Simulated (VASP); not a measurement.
Zn: single point with PBE

Zn:

```
Zn
1.0
     0.00000    1.96482    1.96482
     1.96482    0.00000    1.96482
     1.96482    1.96482    0.00000
Zn
1
Direct
  0.00000 0.00000 0.00000
```

This isn't the form of Zn at room conditions, which is hcp.

```json
{
  "Program": "VASP 6.6.1",
  "Task": "single point",
  "Functional": "PBE",
  "Potentials or basis": "VASP PAW PBE potentials, release 64 (Zn)",
  "Cutoff": "500 eV",
  "k mesh": "17 × 17 × 17",
  "Occupations": "fermi-dirac, width 0.08 eV",
  "Spin": "no spin polarisation",
  "Dipole correction": "no",
  "Further INCAR settings": "ALGO = Normal; EDIFF = 1e-06; NBANDS = 12"
}
```

| Item | Value |
| --- | --- |
| Pressure | 0.4 GPa |
| Band gap on the k mesh | zero (bands 6 and 7 overlap by 2.60 eV) |

Levels at points of the mesh, in eV from the Fermi level:
```
           k point  band 4  band 5  band 6  band 7  band 8  band 9
(0.00, 0.00, 0.00)   -7.61   -7.23   -7.23   18.28   18.28   18.28
```

It took 11 s on 1 thread of Intel Xeon 8481C (shared host), peak memory 0.14 GiB.
